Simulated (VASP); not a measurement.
Wanted: the native input for a VASP 6.6.1 run.

* Task: single point
* Functional: PBE
* Potentials or basis: VASP PAW PBE potentials, release 64 (Si, O, Ti_sv)
* Cutoff: 520 eV
* k mesh: 2 × 2 × 1
* Occupations: fermi-dirac, width 0.02 eV
* Spin: no spin polarisation
* Dipole correction: no
* Further INCAR settings: LREAL = Auto; ALGO = Normal; EDIFF = 1e-06; NBANDS = 126

The structure of TiSi12O24 (a cell with a defect) lies in POSCAR:

```
TiSi12O24
1.0
   -2.4557500000      4.2534840000      5.4038000000
    4.9115000000      0.0000000000      5.4038000000
    4.9115000000      8.5069680000      0.0000000000
Si O Ti
12 24 1
Direct
    0.8671695032      0.3099197673      0.0579376098
    0.6387783681      0.1905911497      0.9085384395
    0.2543340189      0.2081708850      0.1395776168
    0.8254189225      0.3353588635      0.5852738391
    0.6335627486      0.1824222989      0.4056179576
    0.2408269499      0.2508648226      0.6298585374
    0.3724762911      0.7671561897      0.3193676120
    0.1025834568      0.7254177646      0.1692071614
    0.7853258120      0.7519522146      0.3841471161
    0.3475539980      0.8251664950      0.8339891052
    0.1591931308      0.6738563899      0.6643965941
    0.7549028146      0.7571231671      0.8853047239
    0.0992924652      0.2044226982      0.0528556224
    0.1809629365      0.8363456241      0.9891563063
    0.1322137543      0.3349358442      0.2608813048
    0.4301366894      0.2998612750      1.0046728134
    0.3137632290      0.6535651325      0.2295359669
    0.3660639925     -0.0043174437      0.2249275729
    0.0470753032      0.2109270285      0.6068341801
    0.2245832971      0.7633161440      0.4856993160
    0.1677150660      0.4371106123      0.7053691339
    0.4067755195      0.3020188474      0.4706731983
    0.3074660663      0.7007786874      0.7425583364
    0.3484106594      0.0546997444      0.7376397601
    0.6113520476      0.6863891715      0.3266621959
    0.7022716456      0.2823721236      0.2227111694
    0.6351062575      0.9475981357      0.4557603479
    0.9521774406      0.8935105938      0.2688167501
    0.7839904770      0.2637622155      0.4570602652
    0.8051209556      0.5757093860      0.5456298763
    0.5705573016      0.7108307956      0.8585305183
    0.6490577474      0.2733549992      0.7323535549
    0.6793543868      0.9472433777      0.9568379692
    0.9304462204      0.7903115797      0.7321889407
    0.8190862694      0.2472794362      0.9353212165
    0.8416307572      0.5598258104      0.0134977633
    0.8833012756      0.4954164786      0.2378338742
```

These files were run (other wordings do the same):

INCAR

```
PREC = Accurate ; ENCUT = 520
EDIFF = 1E-6 ; ISMEAR = -1
SIGMA = 0.02 ; LREAL = Auto
LASPH = True ; NELM = 120
ALGO = Normal ; ISIF = 2
LWAVE = False ; LCHARG = False
GGA = PE ; NBANDS = 126
GGA_COMPAT = False
```

KPOINTS

```
regular mesh
0
Gamma
  2 2 1
```

Potentials or basis: VASP PAW PBE potentials, release 64 (Si, O, Ti_sv).

Launch:

```console
$ cat potpaw_PBE.64/Si/POTCAR potpaw_PBE.64/O/POTCAR potpaw_PBE.64/Ti_sv/POTCAR > POTCAR
$ mpirun -np 1 vasp_std > vasp.out
```

Results of the run:

```json
{"Pressure": "4.2 GPa", "Largest force": "0.088 eV/Å", "Band gap on the k mesh": "1.10 eV"}
```

Caveat: the k points lie up to 0.70 Å⁻¹ apart.

Run time: 6.4 min on 1 thread of Oxide Virtual Turin-like Processor, with other jobs on the host, peak memory 0.55 GiB.
